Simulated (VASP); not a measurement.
Here is a VASP 6.6.1 calculation.

INCAR

```
PREC     = Accurate       # precision mode
ENCUT    = 600            # plane-wave cutoff, eV
EDIFF    = 1E-7           # SCF threshold, eV
ISMEAR   = 0              # smearing method
SIGMA    = 0.05           # smearing width, eV
LREAL    = F              # projectors in reciprocal space
LASPH    = T              # aspherical terms in the spheres
NELM     = 120            # most SCF steps
ALGO     = Normal         # electronic algorithm
ISIF     = 3              # what is computed and relaxed
LWAVE    = F              # write WAVECAR
LCHARG   = F              # write CHGCAR
GGA      = PE             # functional
IBRION   = 2              # ionic algorithm
NSW      = 100            # ionic steps
EDIFFG   = -0.01          # ionic threshold
GGA_COMPAT= F            
NELMIN   = 4
```

File KPOINTS:

```
Automatic mesh
0
Gamma
  6 6 8
```

The input POSCAR:

```
SiO2
1.0
    4.0513514146     -0.1297371400      0.1903760202
   -0.1297371400      4.3487942446     -0.3222419291
    0.1209132256     -0.2046650153      2.7362628716
Si O
2 4
Direct
    0.4984351862      0.5025910422      0.5022600668
   -0.0014318277     -0.0062196136      0.0028010284
    0.6954593893      0.6955949720     -0.0030825001
    0.1915335125      0.8050917217      0.5025786805
    0.3077477366      0.3075692616     -0.0035941969
    0.8082560031      0.1953726161      0.4990369213
```

Potentials or basis: VASP PAW PBE potentials, release 64 (Si, O).

Command:

```console
$ cat potpaw_PBE.64/Si/POTCAR potpaw_PBE.64/O/POTCAR > POTCAR
$ mpirun -np 1 vasp_std > vasp.out
```

Question: Estimate the relaxed volume.

Answer: 8.04 Å³/atom.

Question: What does it give for the space group after relaxing (to 0.1 Å)?

Answer: P4_2/mnm (No. 136).

Question: Predict the band gap on the k mesh.

Answer: 5.03 eV.

Question: Predict the relaxed cell.

Answer: a = 4.230 Å, b = 4.234 Å, c = 2.693 Å, α = 89.99°, β = 90.01°, γ = 90.00°.

Forces on the atoms (eV/Å):
```
Si   0.003  0.004 -0.004
Si  -0.001 -0.002  0.006
O   -0.006  0.005  0.001
O   -0.006 -0.008 -0.001
O    0.006 -0.007 -0.001
O    0.004  0.008 -0.002
```

A k mesh can miss the band edges.

The PBE cell relaxation behind this (6 atoms in its input) needed 30 min of wall time on one MPI rank of virtual AMD Turin. The host was shared, so the time is rough.
